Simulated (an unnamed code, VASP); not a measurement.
## Two plane-wave programs on OsRuC4N4

```
CELL_PARAMETERS angstrom
5.77227 0.00000 0.00000
0.00000 5.77227 0.00000
0.00000 0.00000 5.77227
ATOMIC_POSITIONS crystal
Ru 0.50000 0.50000 0.50000
Os 0.00000 0.00000 0.00000
C 0.19019 0.19019 0.19019
C 0.19019 0.80981 0.80981
C 0.80981 0.19019 0.80981
C 0.80981 0.80981 0.19019
N 0.31088 0.31088 0.31088
N 0.31088 0.68912 0.68912
N 0.68912 0.31088 0.68912
N 0.68912 0.68912 0.31088
```

Alike in both runs: functional PBE; k mesh 8 × 8 × 8; occupations gaussian, width 0.1 eV; no spin polarisation.

The unnamed code relaxed the structure, and its values are those at the end. VASP's run is a single point on that final structure, the one shown.

|  | VASP | unnamed code |
| --- | --- | --- |
| version | VASP 6.6.1 | unnamed code |
| potentials or method | VASP PAW PBE potentials, release 64 (Ru_pv, Os, C, N) | scalar-relativistic, plane waves, PAW |
| plane-wave cutoff (eV) | 520 | 420 |
| valence electrons in the cell | 58 | 68 |

|  | VASP | unnamed code | unnamed code less VASP |
| --- | --- | --- | --- |
| gap on the k mesh at the Fermi level (eV) | none | none | - |
| pressure (GPa) | 0.4 | 0.0 | -0.42 |
| rms of the force components (eV/Å) | 0.079 | 0.004 | -0.0741 |

A gap of «none» marks a metal or a gap that the smearing closes. VASP's potentials hold 58 valence electrons a cell and the unnamed code's 68, so a difference there can come from the potentials and not from the codes.

Neither program's run includes spin-orbit coupling. Noted on VASP's run: the standard files for N, O and F lose accuracy on very short bonds.

Time and hardware:

- unnamed code: 39 s of wall time on 1 thread of an Intel Xeon 6975P-C (Granite Rapids), started by `dft run input.yaml --threads 1 --pin off --max-ram 2560MiB --backend cpu --events-out ev --progress --plain --runs-dir out`.

Each run was timed once on a shared host, so it is rough. The unnamed code's time covers its whole relaxation, of 3 steps. The unnamed code was a development build. These times show the scale of the cost.
